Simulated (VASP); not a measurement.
# SiGe2 (Fm-3m) in VASP: single point with PBE

Aim: the single point of SiGe2 with PBE.

Program: VASP 6.6.1. These are calculated values, not measurements. Logs are shortened: lines on timing, memory, paths and dates and some standing lists are left out, and cuts for length are marked.

### Step 1. The cell of the first run

The structure is cubic, space group Fm-3m (No. 225). Conventional cell: a = 6.231 Å, b = 6.231 Å, c = 6.231 Å, α = 90.00°, β = 90.00°, γ = 90.00°. Within 3.6 Å of Si (site symmetry m-3m) lie 8 Ge at 2.70 Å. Ge (site symmetry -43m) has 4 Si at 2.70 Å and 6 Ge at 3.12 Å within 3.6 Å.

The cell was generated, and may not be a known phase.

### Step 2. Single point, PBE

INCAR reads:

```
PREC = Accurate
ENCUT = 500
EDIFF = 1E-6
ISMEAR = 0
SIGMA = 0.2
LREAL = False
LASPH = True
NELM = 120
ALGO = Normal
ISIF = 2
LWAVE = False
LCHARG = False
GGA = PE
NBANDS = 23
GGA_COMPAT = False
```

KPOINTS reads:

```
regular mesh
0
Gamma
  5 5 5
```

POSCAR reads:

```
SiGe2
1.0
    0.0000000000      3.1153836600      3.1153836600
    3.1153836600      0.0000000000      3.1153836600
    3.1153836600      3.1153836600      0.0000000000
Si Ge
1 2
Direct
    0.5000000000      0.5000000000      0.5000000000
    0.2500000000      0.2500000000      0.2500000000
    0.7500000000      0.7500000000      0.7500000000
```

Potentials or basis: VASP PAW PBE potentials, release 64 (Si, Ge_d).

Run with:

```
$ cat potpaw_PBE.64/Si/POTCAR potpaw_PBE.64/Ge_d/POTCAR > POTCAR
$ mpirun -np 1 vasp_std > vasp.out
```

OUTCAR:

```text
PREC = Accurate
   ENCUT = 500
   EDIFF = 1E-6
   ISMEAR = 0
   LREAL = False
   LASPH = True
   NELM = 120
   ISIF = 2
   GGA = PE

 ion  position               nearest neighbor table
   1  0.500  0.500  0.500-   2 2.70   2 2.70   2 2.70   2 2.70   3 2.70   3 2.70   3 2.70   3 2.70

   2  0.250  0.250  0.250-   1 2.70   1 2.70   1 2.70   1 2.70
   3  0.750  0.750  0.750-   1 2.70   1 2.70   1 2.70   1 2.70

  LATTYP: Found a face centered cubic cell.
 ALAT       =     6.2307673200

  Lattice vectors:

 A1 = (   0.0000000000,   3.1153836600,   3.1153836600)
 A2 = (   3.1153836600,   0.0000000000,   3.1153836600)
 A3 = (   3.1153836600,   3.1153836600,   0.0000000000)

Analysis of symmetry for initial positions (statically):
=====================================================================
 Subroutine PRICEL returns:
 Original cell was already a primitive cell.

 Routine SETGRP: Setting up the symmetry group for a
 face centered cubic supercell.

 Subroutine GETGRP returns: Found 48 space group operations
 (whereof 48 operations were pure point group operations)
 out of a pool of 48 trial point group operations.

The static configuration has the point symmetry O_h .

Analysis of symmetry for dynamics (positions and initial velocities):
=====================================================================
 Subroutine PRICEL returns:
 Original cell was already a primitive cell.

 Routine SETGRP: Setting up the symmetry group for a
 face centered cubic supercell.

 Subroutine GETGRP returns: Found 48 space group operations
 (whereof 48 operations were pure point group operations)
 out of a pool of 48 trial point group operations.

The dynamic configuration has the point symmetry O_h .

 Subroutine INISYM returns: Found 48 space group operations
 (whereof 48 operations are pure point group operations),
 and found     1 'primitive' translations

----------------------------------------------------------------------------------------

                                     Primitive cell

  volume of cell :      60.4734

  direct lattice vectors                    reciprocal lattice vectors
     0.000000000  3.115383660  3.115383660    -0.160493876  0.160493876  0.160493876
     3.115383660  0.000000000  3.115383660     0.160493876 -0.160493876  0.160493876
     3.115383660  3.115383660  0.000000000     0.160493876  0.160493876 -0.160493876

[... 59 lines left out ...]
   NGXF,Y,Z  is equivalent  to a cutoff of  24.15, 24.15, 24.15 a.u.
 SYSTEM =  unknown system
   PREC   = accura    normal or accurate (medium, high low for compatibility)
   ISTART =      0    job   : 0-new  1-cont  2-samecut
   ICHARG =      2    charge: 1-file 2-atom 10-const
   ISPIN  =      1    spin polarized calculation?
   LNONCOLLINEAR =      F non collinear calculations
   LSORBIT =      F    spin-orbit coupling
   LASPH  =      T    aspherical Exc in radial PAW
   ENCUT  =  500.0 eV  36.75 Ry    6.06 a.u.   8.03  8.03  8.03*2*pi/ulx,y,z
   NELM   =    120;   NELMIN=  2; NELMDL= -5     # of ELM steps
   EDIFF  = 0.1E-05   stopping-criterion for ELM
   LREAL  =      F    real-space projection
[... 7 lines left out ...]
   TEBEG  =    0.0;   TEEND  =   0.0 temperature during run
   PSTRESS=    0.0 pullay stress
   NELECT =      32.0000    total number of electrons
   NUPDOWN=      -1.0000    fix difference up-down
   EMIN   =  10.00;   EMAX   =-10.00  energy-range for DOS
   EFERMI =   0.00;   METHOD = LEGACY
   ISMEAR =     0;   SIGMA  =   0.20  broadening in eV -4-tet -1-fermi 0-gaus
   EFERMI_NEDOS =   21; number of points for ismear=-14 and -15
   IALGO  =     38    algorithm
   IMIX   =      4    mixing-type and parameters
     AMIX     =   0.40;   BMIX     =  1.00
     AMIX_MAG =   1.60;   BMIX_MAG =  1.00
  volume/ion in A,a.u.               =      20.16       136.03
  Fermi-wavevector in a.u.,A,eV,Ry     =   1.324148  2.502277 23.856029  1.753369
  Thomas-Fermi vector in A             =   2.453704
   LORBIT       =      0    0 simple, 1 ext, 2 COOP (PROOUT), +10 PAW based schemes
   GGA     = PE    functional components
   LHFCALC =     F    Hartree Fock is set to
   AEXX    =    0.0000 exact exchange contribution
   IVDW    =     0    specifies the selected vdW correction
   LEPSILON=     F    determine dielectric tensor
   LRPA    =     F    only Hartree local field effects (RPA)
 non-spin polarized calculation
 Gauss-broadening in eV      SIGMA  =   0.20
  energy-cutoff  :      500.00
  volume of cell :       60.47
 maximum number of plane-waves:      1549
   NGX = 17   NGY = 17   NGZ = 17

 number of electron      31.9999980 magnetization

 Free energy of the ion-electron system (eV)
  ---------------------------------------------------
  ext. energy  EPLUGINS =         0.00000000
  ---------------------------------------------------
  free energy    TOTEN  =       -13.16298885 eV

  energy without entropy =      -13.13642792  energy(sigma->0) =      -13.14970838

 E-fermi :   6.0819     XC(G=0): -10.3570

 val. band max:        5.8575554060   @ k =  -0.2000   0.2000   0.0000
 cond. band min:       6.1697172312   @ k =   0.4000   0.0000   0.0000
 fundamental gap:      0.3121618252
 Fermi energy:         6.0819307146

 k-point     1 :       0.0000    0.0000    0.0000
  band No.  band energies     occupation
      1     -18.4981      2.00000
      2     -18.4981      2.00000
      3     -18.4776      2.00000
      4     -18.4776      2.00000
      5     -18.4776      2.00000
      6     -18.4336      2.00000
[... 249 lines left out ...]
     22      13.5415      0.00000
     23      14.5517      0.00000

------------------------ aborting loop because EDIFF is reached ----------------------------------------

  FORCE on cell =-STRESS in cart. coord.  units (eV):
  Direction    XX          YY          ZZ          XY          YZ          ZX
  --------------------------------------------------------------------------------------
  -------------------------------------------------------------------------------------
  Total        0.0110004      0.0110004      0.0110004      0.0000000      0.0000000     -0.0000000
  in kB        0.2914434      0.2914434      0.2914434      0.0000000      0.0000000     -0.0000000
  external PRESSURE =       0.2914434 kB  Pullay stress =       0.0000000 kB

 VOLUME and BASIS-vectors are now :
 -----------------------------------------------------------------------------
  energy-cutoff  :      500.00
  volume of cell :       60.47
      direct lattice vectors                 reciprocal lattice vectors
     0.000000000  3.115383660  3.115383660    -0.160493876  0.160493876  0.160493876
     3.115383660  0.000000000  3.115383660     0.160493876 -0.160493876  0.160493876
     3.115383660  3.115383660  0.000000000     0.160493876  0.160493876 -0.160493876

 POSITION                                       TOTAL-FORCE (eV/Angst)
 -----------------------------------------------------------------------------------
      3.11538      3.11538      3.11538         0.000000      0.000000      0.000000
      1.55769      1.55769      1.55769         0.000000      0.000000     -0.000000
      4.67308      4.67308      4.67308        -0.000000     -0.000000     -0.000000
 -----------------------------------------------------------------------------------
    total drift:                               -0.000000     -0.000000      0.000000

  FREE ENERGIE OF THE ION-ELECTRON SYSTEM (eV)
  ---------------------------------------------------
  free  energy   TOTEN  =       -13.1629888518 eV

  energy  without entropy=      -13.1364279169  energy(sigma->0) =      -13.14970838
```

stdout:

```text
POSCAR found type information on POSCAR SiGe
 POSCAR found :  2 types and       3 ions
 scaLAPACK will be used
 LDA part: xc-table for (Slater+PW92), standard interpolation
 POSCAR, INCAR and KPOINTS ok, starting setup
 FFT: planning ... GRIDC
 FFT: planning ... GRID_SOFT
 FFT: planning ... GRID
 WAVECAR not read
 entering main loop
```

It took 11 s on 1 thread of Intel Xeon (Emerald Rapids), shared host; peak memory 0.18 GiB.

Results:

| Quantity | Value |
| --- | --- |
| Free energy | -13.1630 eV |
| Pressure | 0.0 GPa |
| Band gap on the k mesh | zero (bands 16 and 17 overlap by 1.54 eV) |

Levels at points of the mesh, in eV from the Fermi level:
| k point | band 13 | band 14 | band 15 | band 16 | band 17 | band 18 | band 19 | band 20 |
| --- | --- | --- | --- | --- | --- | --- | --- | --- |
| (0.00, 0.00, 0.00) | -1.46 | -1.46 | -1.46 | -1.30 | -0.95 | -0.95 | -0.95 | 4.14 |

The gap in the log of VASP goes by the Fermi energy; the results here count the filled bands.